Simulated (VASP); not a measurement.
# PbS (Fm-3m) in VASP: settings compared

Aim: see how the results for PbS move with the level of theory and the settings. Levels: PBEsol+D3(BJ), PBEsol+D4. Tasks: single point, relaxation of cell and atoms.

Everything below comes from runs of VASP 6.6.1. Logs are shortened: lines on timing, memory, paths and dates and some standing lists are left out, and cuts for length are marked.

**1. The cell of the first run**

The structure is cubic, space group Fm-3m (No. 225). Conventional cell: a = 5.931 Å, b = 5.931 Å, c = 5.931 Å, α = 90.00°, β = 90.00°, γ = 90.00°. Within 3.9 Å of Pb (site symmetry m-3m) lie 6 S at 2.97 Å. Within 3.9 Å of S (site symmetry m-3m) lie 6 Pb at 2.97 Å.

**2. Single point, PBEsol+D3(BJ), non-collinear spin, zero start, spin-orbit coupling**

INCAR reads:

```
PREC     = Accurate       # precision mode
ENCUT    = 520            # plane-wave cutoff, eV
EDIFF    = 1E-7           # SCF threshold, eV
ISMEAR   = 0              # smearing method
SIGMA    = 0.01           # smearing width, eV
LREAL    = F              # projectors in reciprocal space
LASPH    = T              # aspherical terms in the spheres
NELM     = 150            # most SCF steps
ALGO     = Normal         # electronic algorithm
ISIF     = 2              # what is computed and relaxed
LWAVE    = F              # write WAVECAR
LCHARG   = F              # write CHGCAR
MAGMOM   = 0 0 0 0 0 0    # initial moments
LORBIT   = 11             # projections on sites
LSORBIT  = T              # spin-orbit coupling
GGA_COMPAT= F            
LORBMOM  = T            
GGA      = PS             # functional
IVDW     = 12             # dispersion correction
NBANDS   = 32             # bands
```

KPOINTS reads:

```
regular mesh
0
Gamma
  6 6 6
```

POSCAR reads:

```
PbS
1.0
    0.0000000000      2.9657500000      2.9657500000
    2.9657500000      0.0000000000      2.9657500000
    2.9657500000      2.9657500000      0.0000000000
Pb S
1 1
Direct
    0.0000000000      0.0000000000      0.0000000000
    0.5000000000      0.5000000000      0.5000000000
```

Potentials or basis: VASP PAW PBE potentials, release 64 (Pb_d, S).

Launch:

```sh
cat potpaw_PBE.64/Pb_d/POTCAR potpaw_PBE.64/S/POTCAR > POTCAR
mpirun -np 1 vasp_ncl > vasp.out
```

OUTCAR:

```text
PREC = Accurate
   ENCUT = 520
   EDIFF = 1E-7
   ISMEAR = 0
   LREAL = F
   LASPH = T
   NELM = 150
   ISIF = 2
   LORBIT = 11
   LSORBIT = T
   GGA = PS
   IVDW = 12
 IVDW          = 12

 ion  position               nearest neighbor table
   1  0.000  0.000  0.000-   2 2.97   2 2.97   2 2.97   2 2.97   2 2.97   2 2.97
   2  0.500  0.500  0.500-   1 2.97   1 2.97   1 2.97   1 2.97   1 2.97   1 2.97

  LATTYP: Found a face centered cubic cell.
 ALAT       =     5.9315000000

  Lattice vectors:

 A1 = (   0.0000000000,   2.9657500000,   2.9657500000)
 A2 = (   2.9657500000,   0.0000000000,   2.9657500000)
 A3 = (   2.9657500000,   2.9657500000,   0.0000000000)

Analysis of symmetry for initial positions (statically):
=====================================================================
 Subroutine PRICEL returns:
 Original cell was already a primitive cell.

 Routine SETGRP: Setting up the symmetry group for a
 face centered cubic supercell.

 Subroutine GETGRP returns: Found 48 space group operations
 (whereof 48 operations were pure point group operations)
 out of a pool of 48 trial point group operations.

The static configuration has the point symmetry O_h .

Analysis of symmetry for dynamics (positions and initial velocities):
=====================================================================
 Subroutine PRICEL returns:
 Original cell was already a primitive cell.

 Routine SETGRP: Setting up the symmetry group for a
 face centered cubic supercell.

 Subroutine GETGRP returns: Found 48 space group operations
 (whereof 48 operations were pure point group operations)
 out of a pool of 48 trial point group operations.

The dynamic configuration has the point symmetry O_h .

Analysis of structural, dynamic, and magnetic symmetry:
=====================================================================
 Subroutine PRICEL returns:
 Original cell was already a primitive cell.

 Routine SETGRP: Setting up the symmetry group for a
 face centered cubic supercell.

 Subroutine GETGRP returns: Found 48 space group operations
 (whereof 48 operations were pure point group operations)
 out of a pool of 48 trial point group operations.

The overall configuration has the point symmetry O_h .

 Subroutine INISYM returns: Found 48 space group operations
 (whereof 48 operations are pure point group operations),
 and found     1 'primitive' translations

----------------------------------------------------------------------------------------

                                     Primitive cell

  volume of cell :      52.1715

  direct lattice vectors                    reciprocal lattice vectors
     0.000000000  2.965750000  2.965750000    -0.168591419  0.168591419  0.168591419
     2.965750000  0.000000000  2.965750000     0.168591419 -0.168591419  0.168591419
     2.965750000  2.965750000  0.000000000     0.168591419  0.168591419 -0.168591419

  length of vectors
     4.194203873  4.194203873  4.194203873     0.292008903  0.292008903  0.292008903

  position of ions in fractional coordinates (direct lattice)
     0.000000000  0.000000000  0.000000000
     0.500000000  0.500000000  0.500000000

  ion indices of the primitive-cell ions
   primitive index   ion index
                 1           1
                 2           2

----------------------------------------------------------------------------------------

 KPOINTS: regular mesh

Automatic generation of k-mesh.
 Grid dimensions read from file:
 generate k-points for:    6    6    6

 Generating k-lattice:

  Cartesian coordinates                     Fractional coordinates (reciprocal lattice)
    -0.028098570  0.028098570  0.028098570     0.166666667  0.000000000  0.000000000
     0.028098570 -0.028098570  0.028098570     0.000000000  0.166666667  0.000000000
     0.028098570  0.028098570 -0.028098570     0.000000000  0.000000000  0.166666667

  Length of vectors
     0.048668150  0.048668150  0.048668150

  Shift w.r.t. Gamma in fractional coordinates (k-lattice)
     0.000000000  0.000000000  0.000000000

 Subroutine IBZKPT returns following result:
 ===========================================

 Found     16 irreducible k-points:

 Following reciprocal coordinates:
            Coordinates               Weight
  0.000000  0.000000  0.000000      1.000000
  0.166667  0.000000  0.000000      8.000000
[... 45 lines left out ...]
   EMIN   =  10.00;   EMAX   =-10.00  energy-range for DOS
   EFERMI =   0.00;   METHOD = LEGACY
   ISMEAR =     0;   SIGMA  =   0.01  broadening in eV -4-tet -1-fermi 0-gaus
   EFERMI_NEDOS =   21; number of points for ismear=-14 and -15
   IALGO  =     38    algorithm
   IMIX   =      4    mixing-type and parameters
     AMIX     =   0.40;   BMIX     =  1.00
     AMIX_MAG =   1.60;   BMIX_MAG =  1.00
  volume/ion in A,a.u.               =      26.09       176.04
  Fermi-wavevector in a.u.,A,eV,Ry     =   1.189251  2.247359 19.242973  1.414319
  Thomas-Fermi vector in A             =   2.325363
   LORBIT       =     11    0 simple, 1 ext, 2 COOP (PROOUT), +10 PAW based schemes
   GGA     = PS    functional components
   LHFCALC =     F    Hartree Fock is set to
   AEXX    =    0.0000 exact exchange contribution
   IVDW    =    12    specifies the selected vdW correction
   LEPSILON=     F    determine dielectric tensor
   LRPA    =     F    only Hartree local field effects (RPA)
 Gauss-broadening in eV      SIGMA  =   0.01
  energy-cutoff  :      520.00
  volume of cell :       52.17
 maximum number of plane-waves:      2840
   NGX = 15   NGY = 15   NGZ = 15

 number of electron      20.0000000 magnetization       0.0000000      0.0000000      0.0000000

 number of electron      19.9999998 magnetization      -0.0000000     -0.0000000      0.0000000

 number of electron      19.9999998 magnetization       0.0000000      0.0000000     -0.0000000

 Free energy of the ion-electron system (eV)
  ---------------------------------------------------
  ext. energy  EPLUGINS =         0.00000000
  ---------------------------------------------------
  free energy    TOTEN  =        -9.84153290 eV

  energy without entropy =       -9.84153290  energy(sigma->0) =       -9.84153290

 E-fermi :   5.6109     XC(G=0):  -9.8918

 val. band max:        5.5774552426   @ k =   0.5000   0.0000   0.0000
 cond. band min:       5.6443481272   @ k =   0.5000   0.0000   0.0000
 fundamental gap:      0.0668928846
 Fermi energy:         5.6109010191

 k-point     1 :       0.0000    0.0000    0.0000
  band No.  band energies     occupation
      1     -12.5248      1.00000
      2     -12.5248      1.00000
      3     -12.5248      1.00000
      4     -12.5248      1.00000
      5      -9.9816      1.00000
      6      -9.9816      1.00000
[... 549 lines left out ...]
     31      17.4694      0.00000
     32      17.4700      0.00000

------------------------ aborting loop because EDIFF is reached ----------------------------------------

 Edisp (eV)   -0.65744

 E8    (eV) :    -0.4436

  FORCE on cell =-STRESS in cart. coord.  units (eV):
  Direction    XX          YY          ZZ          XY          YZ          ZX
  --------------------------------------------------------------------------------------
  -------------------------------------------------------------------------------------
  Total      -1.18879    -1.18879    -1.18879     0.00000     0.00000    -0.00000
  in kB     -36.50752   -36.50752   -36.50752     0.00000     0.00000    -0.00000
  external pressure =      -36.51 kB  Pullay stress =        0.00 kB

 VOLUME and BASIS-vectors are now :
 -----------------------------------------------------------------------------
  energy-cutoff  :      520.00
  volume of cell :       52.17
      direct lattice vectors                 reciprocal lattice vectors
     0.000000000  2.965750000  2.965750000    -0.168591419  0.168591419  0.168591419
     2.965750000  0.000000000  2.965750000     0.168591419 -0.168591419  0.168591419
     2.965750000  2.965750000  0.000000000     0.168591419  0.168591419 -0.168591419

 POSITION                                       TOTAL-FORCE (eV/Angst)
 -----------------------------------------------------------------------------------
      0.00000      0.00000      0.00000        -0.000000     -0.000000     -0.000000
      2.96575      2.96575      2.96575         0.000000      0.000000      0.000000
 -----------------------------------------------------------------------------------
    total drift:                                0.000000     -0.000000     -0.000000

  FREE ENERGIE OF THE ION-ELECTRON SYSTEM (eV)
  ---------------------------------------------------
  free  energy   TOTEN  =       -10.4989742585 eV

  energy  without entropy=      -10.4989742556  energy(sigma->0) =      -10.49897426

 orbital moment (x)

 # of ion     p       d       tot
 ----------------------------------------
  1        -0.000   0.000   0.000
  2         0.000   0.000   0.000
 ----------------------------------------
            0.000   0.000   0.000

 orbital moment (y)

 # of ion     p       d       tot
 ----------------------------------------
  1         0.000  -0.000  -0.000
  2         0.000   0.000   0.000
 ----------------------------------------
            0.000  -0.000  -0.000

 orbital moment (z)

 # of ion     p       d       tot
 ----------------------------------------
  1         0.000   0.000   0.000
  2         0.000   0.000   0.000
 ----------------------------------------
            0.000   0.000   0.000

 Spin-Orbit-Coupling matrix elements

 Ion:    1  E_soc:     -0.8196726
 l=   1
     0.0000000    -0.0696422    -0.0696422
    -0.0696422     0.0000000    -0.0696422
    -0.0696422    -0.0696422     0.0000000
 l=   2
     0.0000000    -0.0135007     0.0000000    -0.0135007    -0.0534692
    -0.0135007     0.0000000    -0.0401019    -0.0135007    -0.0133673
     0.0000000    -0.0401019     0.0000000    -0.0401019     0.0000000
    -0.0135007    -0.0135007    -0.0401019     0.0000000    -0.0133673
    -0.0534692    -0.0133673     0.0000000    -0.0133673     0.0000000
 l=   3
     0.0000000     0.0000000     0.0000000     0.0000000     0.0000000     0.0000000     0.0000000
     0.0000000     0.0000000     0.0000000     0.0000000     0.0000000     0.0000000     0.0000000
     0.0000000     0.0000000     0.0000000     0.0000000     0.0000000     0.0000000     0.0000000
     0.0000000     0.0000000     0.0000000     0.0000000     0.0000000     0.0000000     0.0000000
     0.0000000     0.0000000     0.0000000     0.0000000     0.0000000     0.0000000     0.0000000
     0.0000000     0.0000000     0.0000000     0.0000000     0.0000000     0.0000000     0.0000000
     0.0000000     0.0000000     0.0000000     0.0000000     0.0000000     0.0000000     0.0000000

 Ion:    2  E_soc:     -0.0038641
 l=   1
     0.0000000    -0.0006440    -0.0006440
    -0.0006440     0.0000000    -0.0006440
    -0.0006440    -0.0006440     0.0000000
 l=   2
     0.0000000     0.0000000     0.0000000     0.0000000     0.0000000
     0.0000000     0.0000000     0.0000000     0.0000000     0.0000000
     0.0000000     0.0000000     0.0000000     0.0000000     0.0000000
     0.0000000     0.0000000     0.0000000     0.0000000     0.0000000
     0.0000000     0.0000000     0.0000000     0.0000000     0.0000000
 l=   3
     0.0000000     0.0000000     0.0000000     0.0000000     0.0000000     0.0000000     0.0000000
     0.0000000     0.0000000     0.0000000     0.0000000     0.0000000     0.0000000     0.0000000
     0.0000000     0.0000000     0.0000000     0.0000000     0.0000000     0.0000000     0.0000000
     0.0000000     0.0000000     0.0000000     0.0000000     0.0000000     0.0000000     0.0000000
     0.0000000     0.0000000     0.0000000     0.0000000     0.0000000     0.0000000     0.0000000
     0.0000000     0.0000000     0.0000000     0.0000000     0.0000000     0.0000000     0.0000000
     0.0000000     0.0000000     0.0000000     0.0000000     0.0000000     0.0000000     0.0000000

 total charge

# of ion       s       p       d       tot
------------------------------------------
    1        1.457   0.542   9.844  11.843
    2        1.353   2.289   0.000   3.643
--------------------------------------------------
tot          2.810   2.831   9.844  15.485

 magnetization (x)

# of ion       s       p       d       tot
------------------------------------------
    1        0.000   0.000   0.000   0.000
    2       -0.000   0.000   0.000   0.000
--------------------------------------------------
tot          0.000   0.000   0.000   0.000

 magnetization (y)

# of ion       s       p       d       tot
------------------------------------------
    1       -0.000   0.000   0.000   0.000
    2       -0.000   0.000   0.000   0.000
--------------------------------------------------
tot         -0.000   0.000   0.000   0.000

 magnetization (z)

# of ion       s       p       d       tot
------------------------------------------
    1       -0.000   0.000   0.000  -0.000
    2       -0.000   0.000   0.000   0.000
--------------------------------------------------
tot         -0.000   0.000   0.000   0.000
```

Wall time 29 s (1 thread of Intel Xeon 6975P-C (Granite Rapids), shared host); peak memory 0.33 GiB.

What came out:

```
Free energy                                           : -10.4990 eV
Pressure                                              : -3.7 GPa
Net moment                                            : 0.00 μB per cell
Valence electrons inside the program's atomic spheres : Pb 11.84; S 3.64
Dispersion energy per atom                            : -0.329 eV
```

Moments on the atoms (μB; x, y, z):
```
Pb  0.00 0.00 0.00
S   0.00 0.00 0.00
```

Caveat: the cell stands under tension; the PAW data sets were made with another functional, which shifts forces and pressure a little.

**3. Relaxation of cell and atoms, PBEsol+D4, collinear spin**

INCAR reads:

```
SYSTEM = PbS
ALGO = Normal
EDIFF = 1E-6
EDIFFG = -0.01
ENCUT = 600
GGA = PS
IBRION = 2
ISIF = 3
ISMEAR = 0
ISPIN = 2
IVDW = 13
LASPH = .True.
LCHARG = .False.
LORBIT = 11
LREAL = .False.
LWAVE = .False.
MAGMOM = 0.5 0
NELM = 150
NSW = 60
PREC = Accurate
SIGMA = 0.01
```

KPOINTS reads:

```
k-points
0
Gamma
  8 8 8
  0 0 0
```

POSCAR is that of step 2.

Potentials or basis: VASP PAW PBE potentials, release 64 (Pb_d, S).

Launch:

```sh
cat potpaw_PBE.64/Pb_d/POTCAR potpaw_PBE.64/S/POTCAR > POTCAR
mpirun -np 1 vasp_std > vasp.out
```

It took 53 s on 1 thread of Intel Xeon 6975P-C (Granite Rapids), shared host; peak memory 0.26 GiB.

The run converged. Its results:

| Property | Result |
| --- | --- |
| Free energy | -9.9062 eV |
| Relaxed volume | 25.17 Å³/atom |
| Relaxed cell | a = 4.145 Å, b = 4.145 Å, c = 4.145 Å, α = 60.00°, β = 60.00°, γ = 60.00° |
| Space group after relaxing (to 0.1 Å) | Fm-3m (No. 225) |
| Energy gained by relaxing | 6.1 meV/atom |
| Ionic steps | 3 |
| Pressure after relaxing | 0.0 GPa |
| Band gap on the k mesh | 0.12 eV |
| Net moment | 0.00 μB per cell |
| Valence electrons inside the program's atomic spheres | Pb 11.86; S 3.67 |
| Dispersion energy per atom | -0.226 eV |

The path:
| step | energy change (eV) | largest force (eV/Å) | pressure (GPa) | volume (Å³) |
| --- | --- | --- | --- | --- |
| 1 | 0.0000 | 0.0000 | -2.08 | 52.17 |
| 2 | -0.0103 | 0.0000 | 0.90 | 49.66 |
| 3 | -0.0122 | 0.0000 | 0.00 | 50.35 |

Final structure:
```
Pb S
1.0
     0.00000    2.93074    2.93074
     2.93074    0.00000    2.93074
     2.93074    2.93074    0.00000
Pb S
1 1
Direct
  0.00000 0.00000 0.00000
  0.50000 0.50000 0.50000
```

Levels at points of the mesh, in eV from the valence-band top:
Spin up:
```
           k point  band 7  band 8  band 9  band 10  band 11  band 12  band 13  band 14
(0.00, 0.00, 0.00)   -6.04   -2.40   -2.40    -2.40     5.22     5.22     5.22     6.51
(0.50, 0.00, 0.00)   -9.16   -1.97   -1.97     0.00     0.12     1.77     1.77     8.49
(0.50, 0.50, 0.00)   -7.34   -5.61   -3.75    -3.75     3.52     5.60     5.73     5.73
```
Spin down:
| k point | band 7 | band 8 | band 9 | band 10 | band 11 | band 12 | band 13 | band 14 |
| --- | --- | --- | --- | --- | --- | --- | --- | --- |
| (0.00, 0.00, 0.00) | -6.04 | -2.40 | -2.40 | -2.40 | 5.22 | 5.22 | 5.22 | 6.51 |
| (0.50, 0.00, 0.00) | -9.16 | -1.97 | -1.97 | 0.00 | 0.12 | 1.77 | 1.77 | 8.49 |
| (0.50, 0.50, 0.00) | -7.34 | -5.61 | -3.75 | -3.75 | 3.52 | 5.60 | 5.73 | 5.73 |

Caveat: the PAW data sets were made with another functional, which shifts forces and pressure a little; spin-orbit coupling is left out, which moves the levels of the heavy elements.
